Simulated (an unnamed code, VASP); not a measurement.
## K3H in VASP and in the unnamed code

```
K H
1.0
     8.07809    0.00000    0.00000
    -4.03904    6.99583    0.00000
     0.00000    0.00000    6.48770
K H
6 2
Cartesian
  4.0390 4.5388 1.6219
  -1.9112 5.7673 4.8658
  2.1279 1.2285 1.6219
  0.0000 2.4571 4.8658
  5.9502 1.2285 1.6219
  1.9112 5.7673 4.8658
  0.0000 4.6639 1.6219
  4.0390 2.3319 4.8658
```

Alike in both runs: functional PBE; k mesh 3 × 3 × 4; occupations gaussian, width 0.1 eV; no spin polarisation.

The unnamed code relaxed the structure, and its values are those at the end. VASP's run is a single point on that final structure, the one shown.

|  | VASP | unnamed code |
| --- | --- | --- |
| version | VASP 6.6.1 | unnamed code |
| potentials or method | VASP PAW PBE potentials, release 64 (K_sv, H) | scalar-relativistic, plane waves, PAW |
| plane-wave cutoff (eV) | 520 | 420 |
| valence electrons in the cell | 56 | 56 |

```csv
,VASP,unnamed code,unnamed code less VASP
gap on the k mesh at the Fermi level (eV),none,none,-
pressure (GPa),0.2,0.2,+0.02
```

A gap of «none» marks a metal or a gap that the smearing closes.

How long it took:

- unnamed code: 18 s of wall time on 1 thread of an Intel Xeon 6975P-C (Granite Rapids), started by `dft run input.yaml --threads 1 --pin off --max-ram 2560MiB --backend cpu --events-out ev --progress --plain --runs-dir out`.

Each time is that of a single run on a shared host, so it is rough. The unnamed code's time covers its whole relaxation, of 6 steps. The unnamed code was a development build. These times show the scale of the cost.
